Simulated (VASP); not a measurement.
# Hg2H3F (Cmmm) in VASP: further runs

The runs below take Hg2H3F through single point, with PBE.

All numbers are computed with VASP 6.6.1; they aren't measurements. Logs are shortened: lines on timing, memory, paths and dates and some standing lists are left out, and cuts for length are marked.

## (1) The cell of the first run

It takes space group Cmmm (No. 65, orthorhombic). The conventional cell has a = 5.341 Å, b = 7.851 Å, c = 3.520 Å, α = 90.00°, β = 90.00°, γ = 90.00°. Within 3.0 Å of Hg (site symmetry 2/m) lie 6 H at 2.21 to 2.37 Å and 2 Hg at 2.67 Å and 4 F at 2.96 Å. H (site symmetry m2m) has 1 F at 2.03 Å and 4 Hg at 2.21 Å and 4 H at 2.59 to 2.67 Å within 2.7 Å. Within 3.2 Å of H (site symmetry mmm) lie 4 Hg at 2.37 Å and 4 H at 2.59 Å and 4 F at 3.20 Å. F (site symmetry mmm) has 2 H at 2.03 Å within 2.7 Å.

The cell was generated, and may not be a known phase.

## (2) Single point, PBE

The input, INCAR:

```
PREC = Accurate
ENCUT = 600
EDIFF = 1E-6
ISMEAR = 0
SIGMA = 0.15
LREAL = F
LASPH = T
NELM = 120
ALGO = Normal
ISIF = 2
LWAVE = F
LCHARG = F
GGA = PE
NBANDS = 26
GGA_COMPAT = F
```

The input, KPOINTS:

```
Automatic mesh
0
Gamma
  3 3 3
```

The input, POSCAR:

```
Hg2H3F
1.0
    2.6707405033     -3.9255437563      0.0000000000
    2.6707405033      3.9255437563      0.0000000000
    0.0000000000      0.0000000000      3.5202826128
Hg H F
2 3 1
Direct
    0.5000000000      0.0000000000      0.5000000000
    0.0000000000      0.5000000000      0.5000000000
    0.7414172611      0.2585827389      0.0000000000
    0.2585827389      0.7414172611      0.0000000000
    0.5000000000      0.5000000000      0.5000000000
    0.0000000000      0.0000000000      0.0000000000
```

Potentials or basis: VASP PAW PBE potentials, release 64 (Hg, H, F).

On the command line:

```
$ cat potpaw_PBE.64/Hg/POTCAR potpaw_PBE.64/H/POTCAR potpaw_PBE.64/F/POTCAR > POTCAR
$ mpirun -np 1 vasp_std > vasp.out
```

OUTCAR:

```text
PREC = Accurate
   ENCUT = 600
   EDIFF = 1E-6
   ISMEAR = 0
   LREAL = F
   LASPH = T
   NELM = 120
   ISIF = 2
   GGA = PE

 ion  position               nearest neighbor table
   1  0.500  0.000  0.500-   3 2.21   4 2.21   3 2.21   4 2.21   5 2.37   5 2.37   2 2.67   2 2.67

   2  0.000  0.500  0.500-   3 2.21   4 2.21   3 2.21   4 2.21   5 2.37   5 2.37   1 2.67   1 2.67

   3  0.741  0.259  0.000-   1 2.21   2 2.21   1 2.21   2 2.21
   4  0.259  0.741  0.000-   1 2.21   2 2.21   1 2.21   2 2.21
   5  0.500  0.500  0.500-   1 2.37   2 2.37   1 2.37   2 2.37
   6  0.000  0.000  0.000-

  LATTYP: Found a base centered orthorhombic cell.
 ALAT       =     5.3414810066
 B/A-ratio  =     1.4698334606
 C/A-ratio  =     0.6590461725

  Lattice vectors:

 A1 = (   2.6707405033,  -3.9255437563,   0.0000000000)
 A2 = (   2.6707405033,   3.9255437563,   0.0000000000)
 A3 = (   0.0000000000,   0.0000000000,   3.5202826128)

Analysis of symmetry for initial positions (statically):
=====================================================================
 Subroutine PRICEL returns:
 Original cell was already a primitive cell.

 Routine SETGRP: Setting up the symmetry group for a
 base centered orthorhombic supercell.

 Subroutine GETGRP returns: Found  8 space group operations
 (whereof  8 operations were pure point group operations)
 out of a pool of  8 trial point group operations.

The static configuration has the point symmetry D_2h.

Analysis of symmetry for dynamics (positions and initial velocities):
=====================================================================
 Subroutine PRICEL returns:
 Original cell was already a primitive cell.

 Routine SETGRP: Setting up the symmetry group for a
 base centered orthorhombic supercell.

 Subroutine GETGRP returns: Found  8 space group operations
 (whereof  8 operations were pure point group operations)
 out of a pool of  8 trial point group operations.

The dynamic configuration has the point symmetry D_2h.

 Subroutine INISYM returns: Found  8 space group operations
 (whereof  8 operations are pure point group operations),
 and found     1 'primitive' translations

----------------------------------------------------------------------------------------

                                     Primitive cell

  volume of cell :      73.8141

[... 79 lines left out ...]
   EDIFF  = 0.1E-05   stopping-criterion for ELM
   LREAL  =      F    real-space projection
   EDIFFG = 0.1E-04   stopping-criterion for IOM
   NSW    =      0    number of steps for IOM
   IBRION =     -1    ionic relax: 0-MD 1-quasi-New 2-CG
   NFREE  =      0    steps in history (QN), initial steepest desc. (CG)
   ISIF   =      2    stress and relaxation
   ISYM   =      2    0-nonsym 1-usesym 2-fastsym
   POTIM  = 0.5000    time-step for ionic-motion
   TEBEG  =    0.0;   TEEND  =   0.0 temperature during run
   PSTRESS=    0.0 pullay stress
   NELECT =      34.0000    total number of electrons
   NUPDOWN=      -1.0000    fix difference up-down
   EMIN   =  10.00;   EMAX   =-10.00  energy-range for DOS
   EFERMI =   0.00;   METHOD = LEGACY
   ISMEAR =     0;   SIGMA  =   0.15  broadening in eV -4-tet -1-fermi 0-gaus
   EFERMI_NEDOS =   21; number of points for ismear=-14 and -15
   IALGO  =     38    algorithm
   IMIX   =      4    mixing-type and parameters
     AMIX     =   0.40;   BMIX     =  1.00
     AMIX_MAG =   1.60;   BMIX_MAG =  1.00
  volume/ion in A,a.u.               =      12.30        83.02
  Fermi-wavevector in a.u.,A,eV,Ry     =   1.264314  2.389206 21.748760  1.598489
  Thomas-Fermi vector in A             =   2.397625
   LORBIT       =      0    0 simple, 1 ext, 2 COOP (PROOUT), +10 PAW based schemes
   GGA     = PE    functional components
   LHFCALC =     F    Hartree Fock is set to
   AEXX    =    0.0000 exact exchange contribution
   IVDW    =     0    specifies the selected vdW correction
   LEPSILON=     F    determine dielectric tensor
   LRPA    =     F    only Hartree local field effects (RPA)
 non-spin polarized calculation
 Gauss-broadening in eV      SIGMA  =   0.15
  energy-cutoff  :      600.00
  volume of cell :       73.81
 maximum number of plane-waves:      2486
 NGX is ok and might be reduce to    40

 number of electron      34.0000010 magnetization

 Free energy of the ion-electron system (eV)
  ---------------------------------------------------
  ext. energy  EPLUGINS =         0.00000000
  ---------------------------------------------------
  free energy    TOTEN  =        -9.91937828 eV

  energy without entropy =       -9.90552858  energy(sigma->0) =       -9.91245343

 E-fermi :   1.2178     XC(G=0): -10.0432

 val. band max:        1.0300187682   @ k =   0.3333   0.3333   0.3333
 cond. band min:       1.2776156352   @ k =   0.3333   0.0000   0.0000
 fundamental gap:      0.2475968670
 Fermi energy:         1.2177942545

 k-point     1 :       0.0000    0.0000    0.0000
  band No.  band energies     occupation
      1     -20.1334      2.00000
      2      -8.8065      2.00000
      3      -7.2183      2.00000
      4      -7.0339      2.00000
      5      -6.6413      2.00000
      6      -5.8191      2.00000
[... 221 lines left out ...]
     25      13.6443      0.00000
     26      14.7980      0.00000

------------------------ aborting loop because EDIFF is reached ----------------------------------------

  FORCE on cell =-STRESS in cart. coord.  units (eV):
  Direction    XX          YY          ZZ          XY          YZ          ZX
  --------------------------------------------------------------------------------------
  -------------------------------------------------------------------------------------
  Total        0.2650047     -0.1017566      0.1160986      0.0000000      0.0000000      0.0000000
  in kB        5.7520823     -2.2086875      2.5199873      0.0000000      0.0000000      0.0000000
  external PRESSURE =       2.0211274 kB  Pullay stress =       0.0000000 kB

 VOLUME and BASIS-vectors are now :
 -----------------------------------------------------------------------------
  energy-cutoff  :      600.00
  volume of cell :       73.81
      direct lattice vectors                 reciprocal lattice vectors
     2.670740503 -3.925543756  0.000000000     0.187213995 -0.127370889  0.000000000
     2.670740503  3.925543756  0.000000000     0.187213995  0.127370889  0.000000000
     0.000000000  0.000000000  3.520282613     0.000000000  0.000000000  0.284068102

 POSITION                                       TOTAL-FORCE (eV/Angst)
 -----------------------------------------------------------------------------------
      1.33537     -1.96277      1.76014         0.000000     -0.000000      0.000000
      1.33537      1.96277      1.76014        -0.000000     -0.000000      0.000000
      2.67074     -1.89539      0.00000        -0.000000     -0.031915      0.000000
      2.67074      1.89539      0.00000        -0.000000      0.031915     -0.000000
      2.67074      0.00000      1.76014         0.000000      0.000000      0.000000
      0.00000      0.00000      0.00000        -0.000000     -0.000000      0.000000
 -----------------------------------------------------------------------------------
    total drift:                               -0.000000      0.000000     -0.000000

  FREE ENERGIE OF THE ION-ELECTRON SYSTEM (eV)
  ---------------------------------------------------
  free  energy   TOTEN  =        -9.9193782767 eV

  energy  without entropy=       -9.9055285834  energy(sigma->0) =       -9.91245343
```

OSZICAR:

```text
N       E                     dE             d eps       ncg     rms          rms(c)
DAV:   1     0.256942293975E+03    0.25694E+03   -0.17882E+04   416   0.138E+03
DAV:   2    -0.190695782951E+01   -0.25885E+03   -0.24208E+03   438   0.326E+02
DAV:   3    -0.126653020333E+02   -0.10758E+02   -0.10624E+02   472   0.701E+01
DAV:   4    -0.127179703139E+02   -0.52668E-01   -0.52617E-01   438   0.469E+00
DAV:   5    -0.127180597680E+02   -0.89454E-04   -0.89453E-04   442   0.214E-01    0.116E+01
DAV:   6    -0.996157551842E+01    0.27565E+01   -0.61330E+00   588   0.391E+01    0.976E+00
DAV:   7    -0.998145317905E+01   -0.19878E-01   -0.16204E+00   416   0.864E+00    0.549E+00
DAV:   8    -0.992485535688E+01    0.56598E-01   -0.24733E-01   428   0.334E+00    0.976E-01
DAV:   9    -0.992063248003E+01    0.42229E-02   -0.37031E-02   506   0.151E+00    0.376E-01
DAV:  10    -0.991983859134E+01    0.79389E-03   -0.14376E-02   506   0.978E-01    0.244E-01
DAV:  11    -0.991928095410E+01    0.55764E-03   -0.20149E-03   434   0.330E-01    0.652E-02
DAV:  12    -0.991938502789E+01   -0.10407E-03   -0.45795E-04   428   0.121E-01    0.325E-02
DAV:  13    -0.991937759318E+01    0.74347E-05   -0.11419E-05   454   0.243E-02    0.157E-02
DAV:  14    -0.991937840157E+01   -0.80839E-06   -0.17443E-05   432   0.303E-02    0.459E-03
DAV:  15    -0.991937827674E+01    0.12483E-06   -0.11778E-06   288   0.804E-03
   1 F= -.99193783E+01 E0= -.99124534E+01  d E =-.138497E-01
```

It used 21 s of CPU time on 1 thread of Intel(R) Xeon(R) Processor (Emerald Rapids), with other jobs on the host.

Results:

```
Free energy            : -9.9194 eV
Pressure               : 0.2 GPa
Largest force          : 0.032 eV/Å
Band gap on the k mesh : zero (bands 17 and 18 overlap by 0.70 eV)
```

Forces on the atoms (eV/Å):
```
Hg   0.000  0.000  0.000
Hg   0.000  0.000  0.000
H    0.000 -0.032  0.000
H    0.000  0.032  0.000
H    0.000  0.000  0.000
F    0.000  0.000  0.000
```

Levels at points of the mesh, in eV from the Fermi level:
| k point | band 14 | band 15 | band 16 | band 17 | band 18 | band 19 | band 20 | band 21 |
| --- | --- | --- | --- | --- | --- | --- | --- | --- |
| (0.00, 0.00, 0.00) | -3.08 | -2.76 | -1.80 | 0.51 | 0.78 | 4.91 | 5.08 | 5.23 |

Caveat: the k points lie up to 0.59 Å⁻¹ apart, too coarse for converged energies and pressures of a metal; spin-orbit coupling is left out, which moves the levels of the heavy elements.

## (3) Single point, PBE

This run uses another cell than the first one, of 13.30 Å³/atom.

The input, INCAR:

```
PREC = Accurate ; ENCUT = 600
EDIFF = 1E-6 ; ISMEAR = 0
SIGMA = 0.15 ; LREAL = False
LASPH = True ; NELM = 120
ALGO = Normal ; ISIF = 2
LWAVE = False ; LCHARG = True
GGA = PE ; LELF = True
LVHAR = True ; NBANDS = 26
GGA_COMPAT = False
```

KPOINTS is that of step 2.

The input, POSCAR:

```
Hg2H3F
1.0
    1.3211118835     -6.0871213235      0.0000000000
    1.3211118835      6.0871213235      0.0000000000
    0.0000000000      0.0000000000      4.9625555237
Hg H F
2 3 1
Direct
    0.1295807538      0.8704192462      0.5000000000
    0.8704192462      0.1295807538      0.5000000000
    0.5000000000      0.5000000000      0.5000000000
    0.2497650476      0.7502349524      0.0000000000
    0.7502349524      0.2497650476      0.0000000000
    0.0000000000      0.0000000000      0.0000000000
```

Potentials or basis: VASP PAW PBE potentials, release 64 (Hg, H, F).

On the command line:

```
$ cat potpaw_PBE.64/Hg/POTCAR potpaw_PBE.64/H/POTCAR potpaw_PBE.64/F/POTCAR > POTCAR
$ mpirun -np 1 vasp_std > vasp.out
```

OUTCAR:

```text
PREC = Accurate
   ENCUT = 600
   EDIFF = 1E-6
   ISMEAR = 0
   LREAL = False
   LASPH = True
   NELM = 120
   ISIF = 2
   GGA = PE

 ion  position               nearest neighbor table
   1  0.130  0.870  0.500-   3 2.06   3 2.06   2 3.16   2 3.22   2 3.22
   2  0.870  0.130  0.500-   3 2.06   3 2.06   1 3.16   1 3.22   1 3.22
   3  0.500  0.500  0.500-   1 2.06   2 2.06   1 2.06   2 2.06
   4  0.250  0.750  0.000-
   5  0.750  0.250  0.000-
   6  0.000  0.000  0.000-
[... 422 lines left out ...]
  -------------------------------------------------------------------------------------
  Total        0.4471182      0.2890964      0.2550623      0.0000000      0.0000000      0.0000000
  in kB        8.9752393      5.8031839      5.1199992      0.0000000      0.0000000      0.0000000
  external PRESSURE =       6.6328075 kB  Pullay stress =       0.0000000 kB

 VOLUME and BASIS-vectors are now :
 -----------------------------------------------------------------------------
  energy-cutoff  :      600.00
  volume of cell :       79.82
      direct lattice vectors                 reciprocal lattice vectors
     1.321111883 -6.087121323  0.000000000     0.378469081 -0.082140633  0.000000000
     1.321111883  6.087121323  0.000000000     0.378469081  0.082140633  0.000000000
     0.000000000  0.000000000  4.962555524     0.000000000  0.000000000  0.201509080

 POSITION                                       TOTAL-FORCE (eV/Angst)
 -----------------------------------------------------------------------------------
      1.32111      4.50957      2.48128        -0.000000     -0.026460     -0.000000
      1.32111     -4.50957      2.48128        -0.000000      0.026460      0.000000
      1.32111      0.00000      2.48128         0.000000      0.000000      0.000000
      1.32111      3.04642      0.00000        -0.000000      0.002480      0.000000
      1.32111     -3.04642      0.00000        -0.000000     -0.002480      0.000000
      0.00000      0.00000      0.00000        -0.000000      0.000000      0.000000
 -----------------------------------------------------------------------------------
    total drift:                               -0.000000     -0.000000     -0.000000

  FREE ENERGIE OF THE ION-ELECTRON SYSTEM (eV)
  ---------------------------------------------------
  free  energy   TOTEN  =       -11.3033361505 eV

  energy  without entropy=      -11.2731673955  energy(sigma->0) =      -11.28825177
```

OSZICAR:

```text
N       E                     dE             d eps       ncg     rms          rms(c)
DAV:   1     0.245710945678E+03    0.24571E+03   -0.17425E+04   416   0.136E+03
DAV:   2    -0.433203461962E+01   -0.25004E+03   -0.23018E+03   430   0.322E+02
DAV:   3    -0.143879493444E+02   -0.10056E+02   -0.99711E+01   514   0.671E+01
DAV:   4    -0.144318562300E+02   -0.43907E-01   -0.43849E-01   456   0.419E+00
DAV:   5    -0.144319537385E+02   -0.97508E-04   -0.97506E-04   452   0.209E-01    0.104E+01
DAV:   6    -0.114643121342E+02    0.29676E+01   -0.56264E+00   558   0.332E+01    0.696E+00
DAV:   7    -0.114019349265E+02    0.62377E-01   -0.13183E+00   432   0.712E+00    0.458E+00
DAV:   8    -0.113110270709E+02    0.90908E-01   -0.44020E-01   450   0.410E+00    0.921E-01
DAV:   9    -0.113048100250E+02    0.62170E-02   -0.18231E-02   426   0.883E-01    0.532E-01
DAV:  10    -0.113031254176E+02    0.16846E-02   -0.57180E-03   444   0.424E-01    0.120E-01
DAV:  11    -0.113034704486E+02   -0.34503E-03   -0.64335E-04   462   0.197E-01    0.128E-01
DAV:  12    -0.113037201069E+02   -0.24966E-03   -0.10449E-03   494   0.229E-01    0.206E-01
DAV:  13    -0.113033322343E+02    0.38787E-03   -0.29296E-04   470   0.118E-01    0.287E-02
DAV:  14    -0.113033355359E+02   -0.33015E-05   -0.47658E-05   440   0.352E-02    0.609E-03
DAV:  15    -0.113033361505E+02   -0.61461E-06   -0.25318E-06   436   0.101E-02
   1 F= -.11303336E+02 E0= -.11288252E+02  d E =-.301688E-01
```

stdout:

```text
POSCAR found type information on POSCAR HgH F
 POSCAR found :  3 types and       6 ions
 scaLAPACK will be used
 LDA part: xc-table for (Slater+PW92), standard interpolation
 POSCAR, INCAR and KPOINTS ok, starting setup
 FFT: planning ... GRIDC
 FFT: planning ... GRID_SOFT
 FFT: planning ... GRID
 WAVECAR not read
 entering main loop
```

It took 51 s on 1 thread of Intel Xeon (Emerald Rapids), shared host; peak memory 0.31 GiB.

Results:

```yaml
Free_energy: -11.3033 eV
Pressure: 0.7 GPa
Largest_force: 0.026 eV/Å
Band_gap_on_the_k_mesh: zero (filled and empty bands overlap)
```

Forces in eV/Å, atoms in the order of the input:
```
Hg   0.000 -0.026  0.000
Hg   0.000  0.026  0.000
H    0.000  0.000  0.000
H    0.000  0.002  0.000
H    0.000 -0.002  0.000
F    0.000  0.000  0.000
```

Caveat: the k points lie up to 0.81 Å⁻¹ apart, too coarse for converged energies, forces and pressures; spin-orbit coupling is left out, which moves the levels of the heavy elements.

The gap in the log of VASP goes by the Fermi energy; the results here count the filled bands.